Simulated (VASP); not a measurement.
# Si3N4 (P6_3/m) in VASP: single point with r2SCAN

Aim: the single point of Si3N4 with r2SCAN.

Everything below comes from runs of VASP 6.6.1. Logs are shortened: lines on timing, memory, paths and dates and some standing lists are left out, and cuts for length are marked.

### Step 1. The cell of the first run

The structure is hexagonal, space group P6_3/m (No. 176). Conventional cell: a = 7.617 Å, b = 7.617 Å, c = 2.913 Å, α = 90.00°, β = 90.00°, γ = 120.00°. Within 2.3 Å of Si (site symmetry m) lie 4 N at 1.73 to 1.74 Å. Within 2.3 Å of N (site symmetry -6) lie 3 Si at 1.73 Å. N (site symmetry m) has 3 Si at 1.74 Å within 2.3 Å.

### Step 2. Single point, r2SCAN

File POSCAR:

```
Si3N4
1.0
    7.6170000000      0.0000000000      0.0000000000
   -3.8085000000      6.5965155006      0.0000000000
    0.0000000000      0.0000000000      2.9134000000
Si N
6 8
Direct
    0.1756793705      0.7697041350      0.2500000000
    0.4059752354      0.1756793705      0.7500000000
    0.2302958650      0.4059752354      0.2500000000
    0.8243206295      0.2302958650      0.7500000000
    0.5940247646      0.8243206295      0.2500000000
    0.7697041350      0.5940247646      0.7500000000
    0.3333333333      0.6666666667      0.2500000000
    0.6666666667      0.3333333333      0.7500000000
    0.3303818688      0.0316263574      0.2500000000
    0.2987555114      0.3303818688      0.7500000000
    0.9683736426      0.2987555114      0.2500000000
    0.6696181312      0.9683736426      0.7500000000
    0.7012444886      0.6696181312      0.2500000000
    0.0316263574      0.7012444886      0.7500000000
```

File INCAR.step1:

```
SYSTEM = Si3N4
PREC = Accurate
ENCUT = 660
ISMEAR = -1
SIGMA = 0.01
LREAL = .FALSE.
LASPH = .TRUE.
NELM = 120
NBANDS = 45
GGA = PE
ALGO = Normal
EDIFF = 1E-5
LWAVE = .TRUE.
LCHARG = .FALSE.
GGA_COMPAT = .FALSE.
```

File INCAR.step2:

```
SYSTEM = Si3N4
PREC = Accurate
ENCUT = 660
EDIFF = 1E-6
ISMEAR = -1
SIGMA = 0.01
LREAL = .FALSE.
LASPH = .TRUE.
NELM = 120
ALGO = Normal
ISIF = 2
LWAVE = .FALSE.
LCHARG = .FALSE.
METAGGA = R2SCAN
LMIXTAU = .TRUE.
NBANDS = 45
ISTART = 1
GGA_COMPAT = .FALSE.
```

File KPOINTS:

```
Automatic mesh
0
G
  4 4 9
  0 0 0
```

Potentials or basis: VASP PAW PBE potentials, release 64 (Si, N).

On the command line:

```sh
> cat potpaw_PBE.64/Si/POTCAR potpaw_PBE.64/N/POTCAR > POTCAR
> cp INCAR.step1 INCAR
> mpirun -np 1 vasp_std > vasp.out
> cp INCAR.step2 INCAR
> mpirun -np 1 vasp_std > vasp.out
```

OUTCAR:

```text
SYSTEM = Si3N4
   PREC = Accurate
   ENCUT = 660
   EDIFF = 1E-6
   ISMEAR = -1
   LREAL = .FALSE.
   LASPH = .TRUE.
   NELM = 120
   ISIF = 2
   METAGGA = R2SCAN
   ISTART = 1

 ion  position               nearest neighbor table
   1  0.176  0.770  0.250-   7 1.73   9 1.74  14 1.74  14 1.74   3 3.00   5 3.00   2 3.06   2 3.06
                             6 3.06   6 3.06
   2  0.406  0.176  0.750-   8 1.73  10 1.74   9 1.74   9 1.74   6 3.00   4 3.00   3 3.06   3 3.06
                             1 3.06   1 3.06
   3  0.230  0.406  0.250-   7 1.73  11 1.74  10 1.74  10 1.74   5 3.00   1 3.00   2 3.06   2 3.06
                             4 3.06   4 3.06
   4  0.824  0.230  0.750-   8 1.73  12 1.74  11 1.74  11 1.74   6 3.00   2 3.00   5 3.06   5 3.06
                             3 3.06   3 3.06
   5  0.594  0.824  0.250-   7 1.73  13 1.74  12 1.74  12 1.74   3 3.00   1 3.00   6 3.06   6 3.06
                             4 3.06   4 3.06
   6  0.770  0.594  0.750-   8 1.73  14 1.74  13 1.74  13 1.74   2 3.00   4 3.00   5 3.06   5 3.06
                             1 3.06   1 3.06
   7  0.333  0.667  0.250-   1 1.73   5 1.73   3 1.73
   8  0.667  0.333  0.750-   4 1.73   2 1.73   6 1.73
   9  0.330  0.032  0.250-   1 1.74   2 1.74   2 1.74
  10  0.299  0.330  0.750-   2 1.74   3 1.74   3 1.74
  11  0.968  0.299  0.250-   3 1.74   4 1.74   4 1.74
  12  0.670  0.968  0.750-   4 1.74   5 1.74   5 1.74
  13  0.701  0.670  0.250-   5 1.74   6 1.74   6 1.74
  14  0.032  0.701  0.750-   6 1.74   1 1.74   1 1.74

  LATTYP: Found a hexagonal cell.
 ALAT       =     7.6170000000
 C/A-ratio  =     0.3824865433

  Lattice vectors:

 A1 = (   7.6170000000,   0.0000000000,   0.0000000000)
 A2 = (  -3.8085000000,   6.5965155006,   0.0000000000)
 A3 = (   0.0000000000,   0.0000000000,   2.9134000000)

Analysis of symmetry for initial positions (statically):
=====================================================================
 Subroutine PRICEL returns:
 Original cell was already a primitive cell.

 Routine SETGRP: Setting up the symmetry group for a
 hexagonal supercell.

 Subroutine GETGRP returns: Found 12 space group operations
 (whereof  6 operations were pure point group operations)
 out of a pool of 24 trial point group operations.

The static configuration has the point symmetry S_6 .
 The point group associated with its full space group is C_6h.

Analysis of symmetry for dynamics (positions and initial velocities):
=====================================================================
 Subroutine PRICEL returns:
 Original cell was already a primitive cell.
[... 144 lines left out ...]
   EFERMI_NEDOS =   21; number of points for ismear=-14 and -15
   IALGO  =     38    algorithm
   IMIX   =      4    mixing-type and parameters
     AMIX     =   0.40;   BMIX     =  1.00
     AMIX_MAG =   1.60;   BMIX_MAG =  1.00
  volume/ion in A,a.u.               =      10.46        70.56
  Fermi-wavevector in a.u.,A,eV,Ry     =   1.242516  2.348014 21.005295  1.543846
  Thomas-Fermi vector in A             =   2.376867
   LORBIT       =      0    0 simple, 1 ext, 2 COOP (PROOUT), +10 PAW based schemes
   METAGGA = R2SCAN    functional components
   LHFCALC =     F    Hartree Fock is set to
   AEXX    =    0.0000 exact exchange contribution
   IVDW    =     0    specifies the selected vdW correction
   LEPSILON=     F    determine dielectric tensor
   LRPA    =     F    only Hartree local field effects (RPA)
 non-spin polarized calculation
  energy-cutoff  :      660.00
  volume of cell :      146.39
 maximum number of plane-waves:      5660
 NGX is ok and might be reduce to    64

 number of electron      63.9999993 magnetization

 Free energy of the ion-electron system (eV)
  ---------------------------------------------------
  ext. energy  EPLUGINS =         0.00000000
  ---------------------------------------------------
  free energy    TOTEN  =      -144.15735658 eV

  energy without entropy =     -144.15735658  energy(sigma->0) =     -144.15735658

 E-fermi :   6.6525     XC(G=0): -11.3460

 val. band max:        6.4462540552   @ k =   0.0000   0.0000   0.2222
 cond. band min:      11.4158863366   @ k =   0.0000   0.0000   0.0000
 fundamental gap:      4.9696322814
 Fermi energy:         6.6525241424

 k-point     1 :       0.0000    0.0000    0.0000
  band No.  band energies     occupation
      1     -12.6006      2.00000
      2     -11.1391      2.00000
      3     -11.1391      2.00000
      4     -10.4867      2.00000
      5     -10.3469      2.00000
      6     -10.3469      2.00000
[... 929 lines left out ...]
     43      14.8560      0.00000
     44      14.9891      0.00000
 [bands above 44 left out]

------------------------ aborting loop because EDIFF is reached ----------------------------------------

  FORCE on cell =-STRESS in cart. coord.  units (eV):
  Direction    XX          YY          ZZ          XY          YZ          ZX
  --------------------------------------------------------------------------------------
  -------------------------------------------------------------------------------------
  Total       -1.1576112     -1.1576112     -1.7624747     -0.0000010      0.0000000      0.0000000
  in kB      -12.6699427    -12.6699427    -19.2901144     -0.0000105      0.0000000      0.0000000
  external PRESSURE =     -14.8766666 kB  Pullay stress =       0.0000000 kB

 VOLUME and BASIS-vectors are now :
 -----------------------------------------------------------------------------
  energy-cutoff  :      660.00
  volume of cell :      146.39
      direct lattice vectors                 reciprocal lattice vectors
     7.617000000  0.000000000  0.000000000     0.131285283  0.075797593  0.000000000
    -3.808500000  6.596515501  0.000000000     0.000000000  0.151595187  0.000000000
     0.000000000  0.000000000  2.913400000     0.000000000  0.000000000  0.343241573

 POSITION                                       TOTAL-FORCE (eV/Angst)
 -----------------------------------------------------------------------------------
     -1.59327      5.07737      0.72835        -0.000067      0.001095      0.000000
      2.42324      1.15887      2.18505        -0.000982      0.000489      0.000000
      0.20801      2.67802      0.72835        -0.000914     -0.000606      0.000000
      5.40177      1.51915      2.18505         0.000067     -0.001095      0.000000
      1.38526      5.43764      0.72835         0.000982     -0.000489     -0.000000
      3.60049      3.91849      2.18505         0.000914      0.000606      0.000000
     -0.00000      4.39768      0.72835        -0.000000      0.000000     -0.000000
      3.80850      2.19884      2.18505        -0.000000      0.000000     -0.000000
      2.39607      0.20862      0.72835        -0.001169     -0.001708     -0.000000
      1.01736      2.17937      2.18505         0.000895     -0.001866      0.000000
      6.23829      1.97075      0.72835         0.002064     -0.000158      0.000000
      1.41243      6.38789      2.18505         0.001169      0.001708     -0.000000
      2.79114      4.41715      0.72835        -0.000895      0.001866      0.000000
     -2.42979      4.62577      2.18505        -0.002064      0.000158      0.000000
 -----------------------------------------------------------------------------------
    total drift:                               -0.000000      0.000000     -0.000000

  FREE ENERGIE OF THE ION-ELECTRON SYSTEM (eV)
  ---------------------------------------------------
  free  energy   TOTEN  =      -144.1573565838 eV

  energy  without entropy=     -144.1573565838  energy(sigma->0) =     -144.15735658
```

OUTCAR.step1:

```text
SYSTEM = Si3N4
   PREC = Accurate
   ENCUT = 660
   ISMEAR = -1
   LREAL = .FALSE.
   LASPH = .TRUE.
[... 1211 lines left out ...]
      1.41243      6.38789      2.18505         0.009044      0.037191      0.000000
      2.79114      4.41715      0.72835        -0.027686      0.026428     -0.000000
     -2.42979      4.62577      2.18505        -0.036730     -0.010763     -0.000000
 -----------------------------------------------------------------------------------
    total drift:                               -0.000000      0.000000     -0.000000

  FREE ENERGIE OF THE ION-ELECTRON SYSTEM (eV)
  ---------------------------------------------------
  free  energy   TOTEN  =      -114.5393388626 eV

  energy  without entropy=     -114.5393388626  energy(sigma->0) =     -114.53933886
```

It took 19 min on 1 thread of Oxide Virtual Turin-like, shared host; peak memory 0.37 GiB.

What came out:

```
Free energy            : -144.1574 eV
Pressure               : -1.5 GPa
Band gap on the k mesh : 4.97 eV (least direct gap 5.16 eV)
```

Forces in eV/Å, atoms in the order of the input:
```
Si   0.000  0.001  0.000
Si  -0.001  0.000  0.000
Si  -0.001 -0.001  0.000
Si   0.000 -0.001  0.000
Si   0.001  0.000  0.000
Si   0.001  0.001  0.000
N    0.000  0.000  0.000
N    0.000  0.000  0.000
N   -0.001 -0.002  0.000
N    0.001 -0.002  0.000
N    0.002  0.000  0.000
N    0.001  0.002  0.000
N   -0.001  0.002  0.000
N   -0.002  0.000  0.000
```

Caveat: the PAW data sets were made with another functional, which shifts forces and pressure a little.
